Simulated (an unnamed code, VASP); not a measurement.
**Two plane-wave programs on H**

The input INCAR:

```
  PREC = Accurate
  ENCUT = 520
  EDIFF = 1E-6
  ISMEAR = 0
  SIGMA = 0.05
  LREAL = F
  LASPH = T
  NELM = 150
  ALGO = Normal
  ISIF = 2
  LWAVE = F
  LCHARG = F
  ISPIN = 2
  MAGMOM = 1.05 1.05
  LORBIT = 11
  GGA = PE
  NBANDS = 12
```

File KPOINTS:

```
Automatic mesh
0
Gamma
  6 6 6
```

POSCAR

```
H
1.0
    5.9645000000      0.0000000000      0.0000000000
   -2.9822500000      5.1654085209      0.0000000000
    0.0000000000      0.0000000000      4.0666000000
H
2
Direct
    0.3333333333      0.6666666667      0.2500000000
    0.6666666667      0.3333333333      0.7500000000
```

Input for the unnamed code:

```yaml
crystal:
  lattice:
    - [5.9645, 0.0, 0.0]
    - [-2.98225, 5.1654085209, 0.0]
    - [0.0, 0.0, 4.0666]
  atoms:
    - { symbol: H, position: [0.3333333333, 0.6666666667, 0.25], spin: 1.05 }
    - { symbol: H, position: [0.6666666667, 0.3333333333, 0.75], spin: 1.05 }
basis:
  ecutwfc: 520.0
kpoints:
  mp_grid: { grid: [6, 6, 6] }
hamiltonian:
  xc: pbe
scf:
  occupations: { method: gaussian, width: 0.05 }
output:
  forces: true
  stress: true
  eigenvalues: true
  populations: true
magnetization:
  spin_polarized: true
```

Alike in both runs: task single point; functional PBE; k mesh 6 × 6 × 6; occupations gaussian, width 0.05 eV; collinear spin.

|  | VASP | unnamed code |
| --- | --- | --- |
| version | VASP 6.6.1 | unnamed code |
| potentials or method | VASP PAW PBE potentials, release 64 (H) | scalar-relativistic, plane waves, PAW |
| plane-wave cutoff (eV) | 520 | 520 |
| valence electrons in the cell | 2 | 2 |

```tsv
	VASP	unnamed code	unnamed code less VASP
gap on the k mesh at the Fermi level (eV)	6.77	6.77	+0.001
least direct gap on the mesh (eV)	7.15	7.13	-0.020
pressure (GPa)	0.0	0.0	+0.03
net moment per atom (μB)	1.00	1.00	0.000
size of the moment on the site where the two differ most (μB)	0.38	0.96	+0.579
```

Site moments also hang on the region over which each program counts them. The unnamed code's warnings: nearly empty spin channel levels not settled, published levels not confirmed, stability check not made.

Run times:

|  | unnamed code | VASP |
| --- | --- | --- |
| wall time | 15 s | not given |
| run on | 1 thread | 1 core |
| processor | Arm Neoverse V1 | AMD EPYC 9755 |
| launch command | `dft run input.yaml --threads 1 --pin off --max-ram 2048MiB --backend cpu --events-out ev --progress --plain --runs-dir out` | `mpirun -np 1 vasp_std > vasp.out` |

Each run was timed once on a host shared with other jobs, which can slow it. A time includes anything else that the run computed. The unnamed code was a development build.
